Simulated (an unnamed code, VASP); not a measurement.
## Two plane-wave programs on MoS2

Contents of INCAR:

```
SYSTEM = MoS2
  PREC = Accurate
  ENCUT = 520
  EDIFF = 1E-6
  ISMEAR = -1
  SIGMA = 0.05
  LREAL = .FALSE.
  LASPH = .TRUE.
  NELM = 80
  ALGO = Normal
  ISIF = 2
  LWAVE = .FALSE.
  LCHARG = .TRUE.
  GGA = RP
  IVDW = 13
  LELF = .TRUE.
  LVHAR = .TRUE.
  NBANDS = 35
```

KPOINTS

```
regular mesh
0
G
  10 10 3
  0 0 0
```

The input POSCAR:

```
MoS2
1.0
    3.2311530343      0.0000000000      0.0000000000
   -1.6155765171      2.7982606112      0.0000000000
    0.0000000000      0.0000000000     12.5657084235
Mo S
2 4
Direct
    0.6666666667      0.3333333333      0.7500000000
    0.3333333333      0.6666666667      0.2500000000
    0.6666666667      0.3333333333      0.3770000000
    0.3333333333      0.6666666667      0.8770000000
    0.6666666667      0.3333333333      0.1230000000
    0.3333333333      0.6666666667      0.6230000000
```

File input.yaml:

```yaml
crystal:
  lattice:
    - [3.2311530343, 0.0, 0.0]
    - [-1.6155765171, 2.7982606112, 0.0]
    - [0.0, 0.0, 12.5657084235]
  atoms:
    - { symbol: Mo, position: [0.6666666667, 0.3333333333, 0.75] }
    - { symbol: Mo, position: [0.3333333333, 0.6666666667, 0.25] }
    - { symbol: S, position: [0.6666666667, 0.3333333333, 0.377] }
    - { symbol: S, position: [0.3333333333, 0.6666666667, 0.877] }
    - { symbol: S, position: [0.6666666667, 0.3333333333, 0.123] }
    - { symbol: S, position: [0.3333333333, 0.6666666667, 0.623] }
hamiltonian:
  xc: rpbe
  pseudopotentials: { kind: paw }
  dispersion: d4
kpoints:
  mp_grid: { grid: [10, 10, 3] }
scf:
  occupations: { method: fermi_dirac, width: 0.05 }
output:
  forces: true
  stress: true
  eigenvalues: true
```

Alike in both runs: task single point; functional RPBE; dispersion D4; k mesh 10 × 10 × 3; occupations fermi-dirac, width 0.05 eV; no spin polarisation.

```csv
,VASP,unnamed code
version,VASP 6.6.1,unnamed code
potentials or method,"VASP PAW PBE potentials, release 64 (Mo_sv, S)",unnamed-code PAW
plane-wave cutoff (eV),520,420
valence electrons in the cell,52,52
```

The unnamed code gave:

- gap on the k mesh at the Fermi level (eV): 1.01
- least direct gap on the mesh (eV): 1.73
- pressure (GPa): -10.5
- traceless stress, the component that is largest in VASP (GPa): 0.07
- rms of the force components (eV/Å): 0.418

Task: Estimate VASP's values.

Result: gap on the k mesh at the Fermi level (eV): 1.03; least direct gap on the mesh (eV): 1.73; pressure (GPa): -10.7; traceless stress, the component that is largest in VASP (GPa): 0.04; rms of the force components (eV/Å): 0.433.

VASP's potentials were made for PBE, not for RPBE. Atom by atom the forces differ by 0.015 eV/Å (rms over components).

Noted on the unnamed code's run: odd divisions of the mesh miss points on the zone boundary, where band edges often lie, so the gap on the mesh can be too wide.

Cost of the runs:

- unnamed code: 3 s of wall time on 2 threads of an Arm Neoverse V1, started by `dft run input.yaml --threads 2 --pin off --max-ram 5120MiB --backend cpu --events-out ev --progress --plain --runs-dir out`.

Each run was timed once on a host shared with other jobs, which can slow it. A run may also have computed things that aren't shown. The unnamed code was a development build. These times show the scale of the cost.
